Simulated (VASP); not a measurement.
Runs of VASP 6.6.1 on SrO. The structure is that of space group Fm-3m (No. 225), or close to it. The cells are those of the table. 

```tsv
cell	gap on the mesh (eV)	pressure (GPa)
a = 3.617 Å, angles 60.0°, 2 atoms	(b)	-2.3
a = 3.652 Å, angles 60.0°, 2 atoms	3.11	(a)
a = 3.581 Å, angles 60.0°, 2 atoms	3.06	0.7
a = 3.470 Å, angles 60.0°, 2 atoms	2.90	13.3
a = 3.686 Å, angles 60.0°, 2 atoms	3.13	-7.0
```

Alike in all rows: task single point; level LDA; potentials or basis VASP PAW LDA potentials, release 64 (Sr_sv, O); no spin polarisation; k mesh 8 × 8 × 8; cutoff (eV) 600; smearing gaussian 0.02 eV.

Q: Estimate the missing entries.

A: (a) -4.8; (b) 3.09.

Caveats: the cell stands under tension (at least some runs); the cell stands under pressure (at least some runs).

A k mesh can miss the band edges, and the runs leave out spin-orbit coupling on Sr.

Time and hardware: 5 timed runs behind this (LDA single point; inputs of 2 atoms) took 16 to 33 s of wall time each (median 22 s), on one MPI rank of Intel Xeon (Emerald Rapids) or Intel Xeon 8481C. Launch command: `mpirun -np 1 vasp_std > vasp.out`. The hosts were shared with other jobs.
